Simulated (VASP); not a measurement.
Runs of VASP 6.6.1 on CsCl. The structure is that of space group Fm-3m (No. 225), or close to it. The cells are those of the table. 

```csv
level,cell,k mesh,cutoff (eV),smearing,gap on the mesh (eV),pressure (GPa)
PBE,"a = 4.953, b = 5.004, c = 5.004 Å, angles 59.3, 60.3, 60.3°, 2 atoms",4 × 4 × 4,500,gaussian 0.01 eV,4.84,0.2
PBE,"a = 4.953, b = 5.004, c = 5.004 Å, angles 59.3, 60.3, 60.3°, 2 atoms",6 × 6 × 6,500,fermi-dirac 0.02 eV,4.84,0.2
PBE,"a = 4.953 Å, angles 60.0°, 2 atoms",4 × 4 × 4,500,gaussian 0.01 eV,4.92,0.4
r2SCAN,"a = 4.953 Å, angles 60.0°, 2 atoms",6 × 6 × 6,550,gaussian 0.01 eV,(a),(b)
PBE,"a = 4.922, b = 4.922, c = 4.863 Å, angles 60.4, 60.4, 59.2°, 2 atoms",4 × 4 × 4,500,gaussian 0.01 eV,4.97,0.9
```

Alike in all rows: task single point; potentials or basis VASP PAW PBE potentials, release 64 (Cs_sv, Cl); no spin polarisation.

**Question.** Fill in the values left out.

**Answer.** (a) 5.47; (b) 0.0.

Caveats: spin-orbit coupling is left out, which moves the levels of the heavy elements; the PAW data sets were made with another functional, which shifts forces and pressure a little (at least some runs).

A k mesh can miss the band edges, and the runs leave out spin-orbit coupling on Cs.

Wall times with 2 atoms in the input: PBE single point (4 runs), 12 to 28 s each; r2SCAN single point, 88 s. They ran on one MPI rank of Intel Xeon Platinum 8259CL (Skylake/Cascade Lake). Launch command: `mpirun -np 1 vasp_std > vasp.out`. The times give a sense of scale, and aren't a controlled comparison. The hosts were shared with other jobs.
